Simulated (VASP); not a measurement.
Write the native input for VASP 6.6.1 that does the following.

```yaml
Task: single point
Functional: PBEsol
Potentials_or_basis: VASP PAW PBE potentials, release 64 (Sn_d, Te)
Cutoff: 500 eV
k_mesh: 6 × 6 × 6
Occupations: gaussian, width 0.01 eV
Spin: no spin polarisation
Dipole_correction: no
Further_INCAR_settings: ALGO = Normal; EDIFF = 1e-06; NBANDS = 17
```

The structure of SnTe lies in POSCAR:

```
SnTe
1.0
    5.1069320000      0.0000000000      0.0000000000
    2.5534660000      4.4227328474      0.0000000000
    2.5534660000      1.4742442825      4.1697925170
Sn Te
1 1
Direct
    0.0000000000      0.0000000000      0.0000000000
    0.7500000000      0.7500000000      0.7500000000
```

One way to write it, as run:

INCAR

```
SYSTEM = SnTe
  PREC = Accurate
  ENCUT = 500
  EDIFF = 1E-6
  ISMEAR = 0
  SIGMA = 0.01
  LREAL = .FALSE.
  LASPH = .TRUE.
  NELM = 120
  ALGO = Normal
  ISIF = 2
  LWAVE = .FALSE.
  LCHARG = .FALSE.
  GGA = PS
  NBANDS = 17
  GGA_COMPAT = .FALSE.
```

KPOINTS

```
Automatic mesh
0
G
  6 6 6
  0 0 0
```

Potentials or basis: VASP PAW PBE potentials, release 64 (Sn_d, Te).

Launch:

```bash
$ cat potpaw_PBE.64/Sn_d/POTCAR potpaw_PBE.64/Te/POTCAR > POTCAR
$ mpirun -np 1 vasp_std > vasp.out
```

Results of the run:

The pressure is -1.4 GPa and the band gap on the k mesh is 0.23 eV (least direct gap 0.76 eV).

Caveat: semilocal functionals underestimate gaps, and a narrow one can read as zero; the PAW data sets were made with another functional, which shifts forces and pressure a little; spin-orbit coupling is left out, which moves the levels of the heavy elements.

Run time: 21 s on 1 thread of Intel(R) Xeon(R) Processor (Emerald Rapids), with other jobs on the host, peak memory 0.24 GiB.
